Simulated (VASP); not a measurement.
The system is Si3N4.

```xyz
14
Lattice="7.6015 0.0000 0.0000 -3.8007 6.5831 0.0000 0.0000 0.0000 2.9061" Properties=species:S:1:pos:R:3 pbc="T T T"
Si    5.1761    1.1460    0.7265
Si    1.5956    5.0556    2.1796
Si    4.0210    3.9096    0.7265
Si   -1.3753    5.4371    2.1796
Si    2.2052    1.5275    0.7265
Si   -0.2203    2.6735    2.1796
N    -1.0261    2.1717    0.7265
N     5.2077    0.1972    2.1796
N     2.4331    4.6086    0.7265
N     4.8269    4.4114    2.1796
N    -1.4070    6.3859    0.7265
N     1.3676    1.9745    2.1796
N     3.8008    2.1944    0.7265
N     0.0000    4.3887    2.1796
```

Base run:

- Program: VASP 6.6.1
- Functional: r2SCAN
- Potentials or basis: VASP PAW PBE potentials, release 64 (Si, N)
- Cutoff: 520 eV
- k mesh: 4 × 4 × 10
- Occupations: fermi-dirac, width 0.02 eV
- Spin: no spin polarisation

Its results: band gap on the k mesh 4.99 eV (least direct gap 5.19 eV); pressure -0.1 GPa; largest force 0.036 eV/Å.

Task: The run is repeated on the same cell with these changes: functional from r2SCAN to PBE; further incar settings from ALGO = Normal; EDIFF = 1e-08; NBANDS = 45 to ALGO = Normal; EDIFF = 1e-06; NBANDS = 45. What comes out?

Result: Band gap on the k mesh 4.33 eV (least direct gap 4.52 eV); pressure 5.4 GPa; largest force 0.014 eV/Å.

Caveats: the PAW data sets were made with another functional, which shifts forces and pressure a little (at least some runs); the cell stands under pressure (at least some runs).

A k mesh can miss the band edges.

Time and hardware: of two timed runs behind this (inputs of 14 atoms), the shorter needed 1.8 min of wall time and the longer 7.1 min, on one MPI rank of Intel Xeon Platinum 8488C (Sapphire Rapids). For example: PBE single point, 1.8 min. Launch command: `mpirun -np 1 vasp_std > vasp.out`. The hosts were shared with other jobs.
